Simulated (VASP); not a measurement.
Set up this calculation in VASP 6.6.1, as the native input.

```
Task                   : single point
Functional             : PBE
Potentials or basis    : VASP PAW PBE potentials, release 64 (Pb_d, Te)
Cutoff                 : 520 eV
k mesh                 : 10 × 10 × 8
Occupations            : gaussian, width 0.05 eV
Spin                   : no spin polarisation
Dipole correction      : no
Further INCAR settings : ALGO = Normal; EDIFF = 1e-06; NBANDS = 17
```

The structure of TePb lies in POSCAR:

```
TePb
1.0
    4.4455914802     -0.0075740979     -0.0035088786
   -2.2293551012      3.8242671927      0.0062194217
   -0.0032988139      0.0048470623      4.2374986154
Pb Te
1 1
Direct
    0.0162818133      0.0033340548      0.0024915893
    0.6503848534      0.3299992785      0.4975084107
```

This cell differs from its parent crystal: atoms moved at random and the cell strained at random.

One way to write it, as run:

INCAR

```
SYSTEM = TePb
ALGO     = Normal         ! electronic algorithm
EDIFF    = 1E-6           ! SCF threshold, eV
ENCUT    = 520            ! plane-wave cutoff, eV
GGA      = PE             ! functional
ISIF     = 2              ! what is computed and relaxed
ISMEAR   = 0              ! smearing method
LASPH    = .True.         ! aspherical terms in the spheres
LCHARG   = .False.        ! write CHGCAR
LREAL    = .False.        ! projectors in reciprocal space
LWAVE    = .False.        ! write WAVECAR
NBANDS   = 17             ! bands
NELM     = 80             ! most SCF steps
PREC     = Accurate       ! precision mode
SIGMA    = 0.05           ! smearing width, eV
```

KPOINTS

```
k-points
0
Gamma
  10 10 8
  0 0 0
```

Potentials or basis: VASP PAW PBE potentials, release 64 (Pb_d, Te).

Command:

```bash
$ cat potpaw_PBE.64/Pb_d/POTCAR potpaw_PBE.64/Te/POTCAR > POTCAR
$ mpirun -np 1 vasp_std > vasp.out
```

Results of the run:

The pressure is 0.0 GPa and the largest force is 0.241 eV/Å. The band gap on the k mesh is zero (bands 10 and 11 overlap by 0.53 eV).

Caveat: the cell differs from its parent crystal (atoms moved at random and the cell strained at random); semilocal functionals underestimate gaps, and a narrow one can read as zero; spin-orbit coupling is left out, which moves the levels of the heavy elements.

Run time: 3.5 min on 1 thread of Intel(R) Xeon(R) 6975P-C (Granite Rapids), on a shared host, peak memory 0.59 GiB.
